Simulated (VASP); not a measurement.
Write the native input for VASP 6.6.1 that does the following.

```
Task                   : single point
Functional             : PBEsol
Potentials or basis    : VASP PAW PBE potentials, release 64 (Zn, S)
Cutoff                 : 520 eV
k mesh                 : 9 × 9 × 6
Occupations            : gaussian, width 0.05 eV
Spin                   : no spin polarisation
Dipole correction      : no
Further INCAR settings : ALGO = Normal; EDIFF = 1e-06; NBANDS = 26
```

The structure of ZnS lies in POSCAR:

```
ZnS
1.0
    3.7814465092      0.0000000000      0.0000000000
   -1.8907232546      3.2748287400      0.0000000000
    0.0000000000      0.0000000000      6.2087146531
Zn S
2 2
Direct
    0.2962758216      0.6967445754      0.0054424479
    0.7037241784      0.3032554246      0.5054424479
    0.3643254553      0.6415117609      0.3795575521
    0.6356745447      0.3584882391      0.8795575521
```

This cell differs from its parent crystal: atoms displaced along several vibrational modes.

The input as run:

INCAR

```
SYSTEM = ZnS
ALGO = Normal
EDIFF = 1E-6
ENCUT = 520
GGA = PS
ISIF = 2
ISMEAR = 0
LASPH = .True.
LCHARG = .False.
LREAL = .False.
LWAVE = .False.
NBANDS = 26
NELM = 100
PREC = Accurate
SIGMA = 0.05
```

KPOINTS

```
k-points
0
Gamma
  9 9 6
  0 0 0
```

Potentials or basis: VASP PAW PBE potentials, release 64 (Zn, S).

Command:

```console
$ cat potpaw_PBE.64/Zn/POTCAR potpaw_PBE.64/S/POTCAR > POTCAR
$ mpirun -np 1 vasp_std > vasp.out
```

It gave:

```json
{
  "Pressure": "-0.2 GPa",
  "Largest force": "0.269 eV/Å",
  "Band gap on the k mesh": "2.10 eV"
}
```

Caveat: the cell differs from its parent crystal (atoms displaced along several vibrational modes); the PAW data sets were made with another functional, which shifts forces and pressure a little.

Run time: 7 min on 1 thread of Intel Xeon 8259CL, on a shared host, peak memory 0.38 GiB.
